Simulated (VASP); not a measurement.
## MnBeP: single point with PBE

MnBeP:

```xyz
6
Lattice="3.7163 0.0000 0.0000 0.0000 3.7163 0.0000 0.0000 0.0000 6.1648" Properties=species:S:1:pos:R:3 pbc="T T T"
P     0.0000    1.8582    4.7981
P     1.8582    0.0000    1.3667
Mn    0.0000    1.8582    2.1762
Mn    1.8582    0.0000    3.9886
Be    0.0000    0.0000    0.0000
Be    1.8582    1.8582    0.0000
```

```yaml
Program: VASP 6.6.1
Task: single point
Functional: PBE
Potentials_or_basis: VASP PAW PBE potentials, release 64 (P, Mn_pv, Be)
Cutoff: 600 eV
k_mesh: 9 × 9 × 6
Occupations: fermi-dirac, width 0.1 eV
Spin: no spin polarisation
```

* Pressure: -25.7 GPa
* Largest force: 2.176 eV/Å
* Band gap on the k mesh: zero (bands 20 and 21 overlap by 0.33 eV)

Forces in eV/Å, atoms in the order of the input:
```
P    0.000  0.000 -2.176
P    0.000  0.000  2.176
Mn   0.000  0.000  0.192
Mn   0.000  0.000 -0.192
Be   0.000  0.000  0.000
Be   0.000  0.000  0.000
```

Stress tensor (GPa, compression positive):
```
-24.88   0.00   0.00
  0.00 -24.88   0.00
  0.00   0.00 -27.46
```

Levels at points of the mesh, in eV from the Fermi level:
| k point | band 16 | band 17 | band 18 | band 19 | band 20 | band 21 | band 22 | band 23 | band 24 | band 25 |
| --- | --- | --- | --- | --- | --- | --- | --- | --- | --- | --- |
| (0.00, 0.00, 0.00) | -1.03 | -0.75 | -0.70 | -0.53 | -0.53 | -0.19 | -0.11 | 0.93 | 0.93 | 1.61 |
| (0.00, 0.00, 0.50) | -1.09 | -0.69 | -0.58 | -0.58 | -0.49 | -0.13 | 0.58 | 0.58 | 0.70 | 1.23 |

Wall time 4.5 min on 1 thread of Intel Xeon 8481C, with other jobs on the host, peak memory 0.3 GiB.

Caveat: the cell stands under tension; the run has no spin polarisation; forces of over 1 eV/Å act on the atoms, so gaps and moduli don't describe the material at rest. Spin polarisation is off, so any magnetic state and its effect on volume and gap are missing.
